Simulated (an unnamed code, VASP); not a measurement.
**One calculation of NbInSe4, two programs**

```
Nb In Se
1.0
     4.94456    0.00000    0.00000
    -2.47228    4.28212    0.00000
     0.00000    0.00000    6.28441
Nb In Se
1 1 4
Direct
  0.00000 0.00000 0.00000
  0.00000 0.00000 0.50000
  0.33333 0.66667 0.00000
  0.66667 0.33333 0.00000
  0.33333 0.66667 0.50000
  0.66667 0.33333 0.50000
```

Alike in both runs: functional PBE; k mesh 3 × 3 × 4; occupations gaussian, width 0.1 eV; collinear spin.

The unnamed code relaxed the structure, and its values are those at the end. VASP's run is a single point on that final structure, the one shown.

|  | VASP | unnamed code |
| --- | --- | --- |
| version | VASP 6.6.1 | unnamed code |
| potentials or method | VASP PAW PBE potentials, release 64 (Nb_sv, In_d, Se) | scalar-relativistic, plane waves, PAW |
| plane-wave cutoff (eV) | 520 | 420 |
| valence electrons in the cell | 50 | 90 |

|  | VASP | unnamed code | unnamed code less VASP |
| --- | --- | --- | --- |
| gap on the k mesh at the Fermi level (eV) | none | none | - |
| pressure (GPa) | -0.7 | -0.1 | +0.62 |
| net moment per atom (μB) | 0.00 | 0.07 | +0.070 |
| size of the moment on the site where the two differ most (μB) | 0.00 | 0.68 | +0.678 |

Site moments also hang on the region over which each program counts them. A gap of «none» marks a metal or a gap that the smearing closes. VASP's potentials hold 50 valence electrons a cell and the unnamed code's 90, so a difference there can come from the potentials and not from the codes. The unnamed code's warnings: no starting moments.

The k mesh is coarse, so the values compare programs but aren't converged.

How long it took:

- unnamed code: 175 s of wall time on 1 thread of an Arm Neoverse V1, started by `dft run input.yaml --threads 1 --pin off --max-ram 2560MiB --backend cpu --events-out ev --progress --plain --runs-dir out`.

Each run was timed once on a shared host, so it is rough. The unnamed code's time covers its whole relaxation, of 11 steps. The unnamed code was a development build. These times show the scale of the cost.
